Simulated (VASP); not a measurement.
# BN (P6_3mc) in VASP: G0W0 quasiparticle levels with PBE

Aim: the G0W0 quasiparticle levels of BN with PBE.

Everything below comes from runs of VASP 6.6.1. Logs are shortened: lines on timing, memory, paths and dates and some standing lists are left out, and cuts for length are marked.

### 1 The cell of the first run

The structure is hexagonal, space group P6_3mc (No. 186). Conventional cell: a = 2.544 Å, b = 2.544 Å, c = 4.208 Å, α = 90.00°, β = 90.00°, γ = 120.00°. Within 2.1 Å of B (site symmetry 3m) lie 4 N at 1.56 to 1.58 Å. N (site symmetry 3m) has 4 B at 1.56 to 1.58 Å within 2.1 Å.

### 2 G0W0 quasiparticle levels, PBE

The input, POSCAR:

```
BN
1.0
    2.5439493142      0.0000000000      0.0000000000
   -1.2719746571      2.2031247321      0.0000000000
    0.0000000000      0.0000000000      4.2078167785
B N
2 2
Direct
    0.6666666667      0.3333333333      0.0002035741
    0.3333333333      0.6666666667      0.5002035741
    0.6666666667      0.3333333333      0.3747964259
    0.3333333333      0.6666666667      0.8747964259
```

The input, INCAR.step1:

```
SYSTEM = BN
PREC = Accurate
ENCUT = 500
EDIFF = 1E-8
ISMEAR = 0
SIGMA = 0.01
LREAL = .False.
LASPH = .True.
NELM = 100
ALGO = Normal
LWAVE = .True.
LCHARG = .False.
GGA = PE
```

The input, INCAR.step2:

```
SYSTEM = BN
PREC = Accurate
ENCUT = 500
EDIFF = 1E-8
ISMEAR = 0
SIGMA = 0.01
LREAL = .False.
LASPH = .True.
NELM = 1
ALGO = Exact
LWAVE = .True.
LCHARG = .False.
GGA = PE
NBANDS = 39
LOPTICS = .True.
ISTART = 1
```

The input, INCAR.step3:

```
SYSTEM = BN
PREC = Accurate
ENCUT = 500
EDIFF = 1E-8
ISMEAR = 0
SIGMA = 0.01
LREAL = .False.
LASPH = .True.
ALGO = EVGW0
LWAVE = .False.
LCHARG = .False.
GGA = PE
NELMGW = 1
NBANDS = 39
ENCUTGW = 150.0
NOMEGA = 96
PRECFOCK = Fast
ISTART = 1
NBANDSGW = 16
OMEGAMAX = 20
```

The input, KPOINTS:

```
Automatic mesh
0
Gamma
  9 9 4
  0 0 0
```

Potentials or basis: VASP PAW PBE potentials, release 64 (B_GW, N_GW).

On the command line:

```sh
$ cat potpaw_PBE.64/B_GW/POTCAR potpaw_PBE.64/N_GW/POTCAR > POTCAR
$ cp INCAR.step1 INCAR
$ mpirun -np 1 vasp_std > vasp.out
$ cp INCAR.step2 INCAR
$ mpirun -np 1 vasp_std > vasp.out
$ cp INCAR.step3 INCAR
$ mpirun -np 1 vasp_std > vasp.out
```

OUTCAR:

```text
SYSTEM = BN
   PREC = Accurate
   ENCUT = 500
   EDIFF = 1E-8
   ISMEAR = 0
   LREAL = .False.
   LASPH = .True.
   GGA = PE
   NELMGW = 1
   ENCUTGW = 150.0
   PRECFOCK = Fast
   ISTART = 1

 ion  position               nearest neighbor table
   1  0.667  0.333  0.000-   4 1.56   4 1.56   4 1.56   3 1.58
   2  0.333  0.667  0.500-   3 1.56   3 1.56   3 1.56   4 1.58
   3  0.667  0.333  0.375-   2 1.56   2 1.56   2 1.56   1 1.58
   4  0.333  0.667  0.875-   1 1.56   1 1.56   1 1.56   2 1.58

  LATTYP: Found a hexagonal cell.
 ALAT       =     2.5439493142
 C/A-ratio  =     1.6540489840

  Lattice vectors:

 A1 = (   2.5439493142,   0.0000000000,   0.0000000000)
 A2 = (  -1.2719746571,   2.2031247321,   0.0000000000)
 A3 = (   0.0000000000,   0.0000000000,   4.2078167785)

Analysis of symmetry for initial positions (statically):
=====================================================================
 Subroutine PRICEL returns:
 Original cell was already a primitive cell.

 Routine SETGRP: Setting up the symmetry group for a
 hexagonal supercell.

 Subroutine GETGRP returns: Found 12 space group operations
 (whereof  6 operations were pure point group operations)
 out of a pool of 24 trial point group operations.

The static configuration has the point symmetry C_3v.
 The point group associated with its full space group is C_6v.

Analysis of symmetry for dynamics (positions and initial velocities):
=====================================================================
 Subroutine PRICEL returns:
 Original cell was already a primitive cell.

 Routine SETGRP: Setting up the symmetry group for a
 hexagonal supercell.

 Subroutine GETGRP returns: Found 12 space group operations
 (whereof  6 operations were pure point group operations)
 out of a pool of 24 trial point group operations.

The dynamic configuration has the point symmetry C_3v.
 The point group associated with its full space group is C_6v.

 Subroutine INISYM returns: Found 12 space group operations
 (whereof  6 operations are pure point group operations),
 and found     1 'primitive' translations

----------------------------------------------------------------------------------------

                                     Primitive cell

  volume of cell :      23.5833

  direct lattice vectors                    reciprocal lattice vectors
     2.543949314  0.000000000  0.000000000     0.393089593  0.226950382  0.000000000
    -1.271974657  2.203124732  0.000000000     0.000000000  0.453900764  0.000000000
     0.000000000  0.000000000  4.207816778     0.000000000  0.000000000  0.237652933

  length of vectors
     2.543949314  2.543949314  4.207816778     0.453900764  0.453900764  0.237652933

  position of ions in fractional coordinates (direct lattice)
     0.666666667  0.333333333  0.000203574
     0.333333333  0.666666667  0.500203574
     0.666666667  0.333333333  0.374796426
     0.333333333  0.666666667  0.874796426

  ion indices of the primitive-cell ions
   primitive index   ion index
                 1           1
                 2           2
                 3           3
                 4           4

----------------------------------------------------------------------------------------

 KPOINTS: Automatic mesh

Automatic generation of k-mesh.
 Grid dimensions read from file:
 generate k-points for:    9    9    4

 Generating k-lattice:

  Cartesian coordinates                     Fractional coordinates (reciprocal lattice)
     0.043676621  0.025216709  0.000000000     0.111111111  0.000000000  0.000000000
     0.000000000  0.050433418  0.000000000     0.000000000  0.111111111  0.000000000
     0.000000000  0.000000000  0.059413233     0.000000000  0.000000000  0.250000000

  Length of vectors
     0.050433418  0.050433418  0.059413233

  Shift w.r.t. Gamma in fractional coordinates (k-lattice)
     0.000000000  0.000000000  0.000000000

 Subroutine IBZKPT returns following result:
 ===========================================

 Found     36 irreducible k-points:

 Following reciprocal coordinates:
            Coordinates               Weight
  0.000000  0.000000  0.000000      1.000000
  0.111111  0.000000  0.000000      6.000000
  0.222222 -0.000000  0.000000      6.000000
  0.333333 -0.000000  0.000000      6.000000
  0.444444 -0.000000  0.000000      6.000000
  0.111111  0.111111  0.000000      6.000000
[... 16 lines left out ...]
  0.333333  0.222222  0.250000     24.000000
  0.333333  0.333333  0.250000      4.000000
 [... further k-points ...]
   k-points           NKPTS =     36   k-points in BZ     NKDIM =    324   number of bands    NBANDS=     39
   number of dos      NEDOS =    301   number of ions     NIONS =      4
   total plane-waves  NPLWV =  12800
   dimension x,y,z NGX =    20 NGY =   20 NGZ =   32
   dimension x,y,z NGXF=    40 NGYF=   40 NGZF=   64
   ions per type =               2   2
   NGX,Y,Z   is equivalent  to a cutoff of  13.07, 13.07, 12.64 a.u.
   NGXF,Y,Z  is equivalent  to a cutoff of  26.14, 26.14, 25.29 a.u.
 SYSTEM =  BN
   PREC   = accura    normal or accurate (medium, high low for compatibility)
   ISTART =      1    job   : 0-new  1-cont  2-samecut
   ICHARG =      0    charge: 1-file 2-atom 10-const
   ISPIN  =      1    spin polarized calculation?
   LNONCOLLINEAR =      F non collinear calculations
   LSORBIT =      F    spin-orbit coupling
   LASPH  =      T    aspherical Exc in radial PAW
   ENCUT  =  500.0 eV  36.75 Ry    6.06 a.u.   4.64  4.64  7.67*2*pi/ulx,y,z
   NELM   =     60;   NELMIN=  2; NELMDL=  0     # of ELM steps
   EDIFF  = 0.1E-07   stopping-criterion for ELM
   LREAL  =      F    real-space projection
   EDIFFG = 0.1E-06   stopping-criterion for IOM
   NSW    =      0    number of steps for IOM
   IBRION =     -1    ionic relax: 0-MD 1-quasi-New 2-CG
   NFREE  =      0    steps in history (QN), initial steepest desc. (CG)
   ISIF   =      0    stress and relaxation
   ISYM   =      3    0-nonsym 1-usesym 2-fastsym
   POTIM  = 0.5000    time-step for ionic-motion
   TEBEG  =    0.0;   TEEND  =   0.0 temperature during run
   PSTRESS=    0.0 pullay stress
   NELECT =      16.0000    total number of electrons
   NUPDOWN=      -1.0000    fix difference up-down
   EMIN   =  10.00;   EMAX   =-10.00  energy-range for DOS
   EFERMI =   0.00;   METHOD = LEGACY
   ISMEAR =     0;   SIGMA  =   0.01  broadening in eV -4-tet -1-fermi 0-gaus
   EFERMI_NEDOS =   21; number of points for ismear=-14 and -15
   IALGO  =     38    algorithm
   IMIX   =      4    mixing-type and parameters
     AMIX     =   0.40;   BMIX     =  1.00
     AMIX_MAG =   1.60;   BMIX_MAG =  1.00
  volume/ion in A,a.u.               =       5.90        39.79
  Fermi-wavevector in a.u.,A,eV,Ry     =   1.438512  2.718393 28.154749  2.069316
  Thomas-Fermi vector in A             =   2.557470
   LORBIT       =      0    0 simple, 1 ext, 2 COOP (PROOUT), +10 PAW based schemes
   GGA     = PE    functional components
   LHFCALC =     T    Hartree Fock is set to
   PRECFOCK=fast      Normal, Fast or Accurate (Low or Medium for compatibility)
   ENCUT4O =  -1.0   cutoff for four orbital integrals eV
   NKREDX  =     1    reduce k-point grid by
   NKREDY  =     1    reduce k-point grid by
   NKREDZ  =     1    reduce k-point grid by
   AEXX    =    1.0000 exact exchange contribution
   HFSCREEN=    0.0000 screening length (either q_TF or 0.3 A-1)
   HFSCREENC=   0.0000 screening length for correlation (either q_TF or 0.3 A-1)
   ENCUTFOCK=  -1.0 apply spherical cutoff to Coloumb kernel
   IVDW    =     0    specifies the selected vdW correction
   LEPSILON=     F    determine dielectric tensor
   LRPA    =     F    only Hartree local field effects (RPA)
   LRPAFORCE           =     F    calculate RPA forces
   ENCUTGW             = 150.0    cutoff for response function in eV
   ENCUTGWSOFT         = 120.0    soft cutoff for Coulomb kernel in GW response function in eV
   ENCUTLF             =  -1.0    cutoff for local field effects
   NELMGW              =     1    number of iterations in solving QP/BSE equation
   NELMHF              =     1    number of iterations in the inner HF iteration
   NKREDLFX            =     1    NKREDLFY  =   1   NKREDLFZ  =   1
 non-spin polarized calculation
 Gauss-broadening in eV      SIGMA  =   0.01
  energy-cutoff  :      500.00
  volume of cell :       23.58
 maximum number of plane-waves:       610
 NGX is ok and might be reduce to    20
  NGX = 12; NGY = 12; NGZ = 20
   NGX =  9   NGY =  9   NGZ = 15
 maximum number of plane-waves:       116

 QP shifts <psi_nk| G(iteration)W_0 |psi_nk>: iteration 1
 for sc-GW calculations column KS-energies equals QP-energies in previous step
 and V_xc(KS)=  KS-energies - (<T + V_ion + V_H > + <T+V_H+V_ion>^1  + <V_x>^1)

 k-point   1 :       0.0000    0.0000    0.0000
  band No.  KS-energies  QP-energies   sigma(KS)   V_xc(KS)     V^pw_x(r,r')   Z            occupation Imag(sigma)

      1     -12.7902     -14.4363     -17.5732     -15.5006     -26.5190       0.7942       2.0000       1.4787
      2      -8.6275      -9.8338     -18.4339     -16.8462     -26.7665       0.7598       2.0000       0.8571
      3      -3.3009      -4.5621     -16.1373     -14.4706     -21.6946       0.7567       2.0000       0.1396
      4       5.5093       4.9647     -18.0644     -17.4025     -21.6010       0.8229       2.0000       0.0370
      5       5.5093       4.9647     -18.0644     -17.4025     -21.6010       0.8229       2.0000       0.0370
      6       7.3706       7.0679     -18.5627     -18.1981     -21.7323       0.8303       2.0000       0.0335
[... 8 lines left out ...]
     15      19.5628      21.7172     -12.0664     -14.6804      -7.0068       0.8242       0.0000      -0.0521
     16      23.8947      26.0853     -13.6488     -16.4718      -7.3984       0.7760       0.0000      -0.1110

 k-point   2 :       0.1111    0.0000    0.0000
  band No.  KS-energies  QP-energies   sigma(KS)   V_xc(KS)     V^pw_x(r,r')   Z            occupation Imag(sigma)

      1     -12.5217     -14.1301     -17.5769     -15.5455     -26.4838       0.7918       2.0000       1.4374
      2      -8.4228      -9.6143     -18.4799     -16.9057     -26.7655       0.7569       2.0000       0.8181
      3      -3.0349      -4.2881     -16.1710     -14.5189     -21.6423       0.7585       2.0000       0.1292
      4       4.3328       3.6336     -17.7493     -16.8941     -21.4889       0.8176       2.0000       0.0418
      5       5.0304       4.4312     -17.8896     -17.1600     -21.4954       0.8212       2.0000       0.0385
      6       6.6593       6.2481     -18.4979     -17.9998     -21.8975       0.8255       2.0000       0.0360
[... 8 lines left out ...]
     15      20.3274      22.5427     -12.2522     -14.9604      -7.0219       0.8180       0.0000      -0.0575
     16      23.4805      25.5838     -13.2395     -15.9183      -7.2319       0.7852       0.0000      -0.0994

 k-point   3 :       0.2222   -0.0000    0.0000
  band No.  KS-energies  QP-energies   sigma(KS)   V_xc(KS)     V^pw_x(r,r')   Z            occupation Imag(sigma)

      1     -11.7324     -13.2468     -17.6073     -15.6912     -26.3956       0.7904       2.0000       1.3173
      2      -7.8651      -9.0246     -18.6396     -17.0917     -26.7891       0.7490       2.0000       0.7219
      3      -2.2566      -3.4874     -16.2771     -14.6731     -21.5041       0.7674       2.0000       0.1053
      4       1.8323       0.8537     -17.2655     -16.0488     -21.5614       0.8043       2.0000       0.0556
      5       4.0583       3.3519     -17.6397     -16.7745     -21.4254       0.8164       2.0000       0.0426
      6       4.4803       3.7786     -18.1566     -17.2961     -22.0243       0.8155       2.0000       0.0438
[... 394 lines left out ...]
      1      -8.2296      -9.4194     -18.4026     -16.8171     -26.5639       0.7504       2.0000       0.7570
      2      -7.1936      -8.3162     -18.8390     -17.3384     -26.8183       0.7481       2.0000       0.6233
      3      -1.6164      -2.8428     -16.6305     -15.0456     -21.7821       0.7738       2.0000       0.0958
      4      -0.6446      -1.8206     -16.9681     -15.4673     -21.9228       0.7836       2.0000       0.0808
      5       0.4588      -0.6338     -16.8702     -15.4969     -21.4353       0.7956       2.0000       0.0657
      6       2.2850       1.3866     -17.0892     -15.9773     -21.1815       0.8081       2.0000       0.0522
[... 8 lines left out ...]
     15      23.4103      25.6658     -12.9646     -15.8350      -6.8459       0.7858       0.0000      -0.1004
     16      24.3095      26.6520     -13.4533     -16.4633      -7.1774       0.7782       0.0000      -0.1165

 k-point  24 :       0.3333    0.3333    0.2500
  band No.  KS-energies  QP-energies   sigma(KS)   V_xc(KS)     V^pw_x(r,r')   Z            occupation Imag(sigma)

      1      -7.4042      -8.5449     -18.7810     -17.2574     -26.8056       0.7487       2.0000       0.6513
      2      -7.4042      -8.5449     -18.7810     -17.2574     -26.8056       0.7487       2.0000       0.6513
      3      -1.2215      -2.3640     -16.0851     -14.6262     -20.8651       0.7832       2.0000       0.0843
      4      -0.6012      -1.8172     -17.1233     -15.5693     -22.1457       0.7825       2.0000       0.0813
      5      -0.6012      -1.8172     -17.1233     -15.5693     -22.1457       0.7825       2.0000       0.0813
      6       1.3633       0.3877     -16.6947     -15.4800     -20.9136       0.8032       2.0000       0.0574
[... 8 lines left out ...]
     15      24.0609      26.3993     -13.4635     -16.4752      -7.1175       0.7764       0.0000      -0.1157
     16      24.0609      26.3993     -13.4635     -16.4752      -7.1175       0.7764       0.0000      -0.1157

 [... further k-points ...]
```

Run time: 6.3 min. Hardware: 1 thread of AMD EPYC 9R45 (Zen 5), shared host; peak memory 0.4 GiB.

Results:

- Quasiparticle gap: 6.61 eV
- Least direct quasiparticle gap: 10.26 eV
- Band gap of the starting levels on the mesh: 5.19 eV
- Least direct gap of the starting levels on the mesh: 8.29 eV

Caveat: the k points lie up to 0.37 Å⁻¹ apart; bands, screening cutoff and mesh are small and nothing is extrapolated, so the quasiparticle values aren't converged.
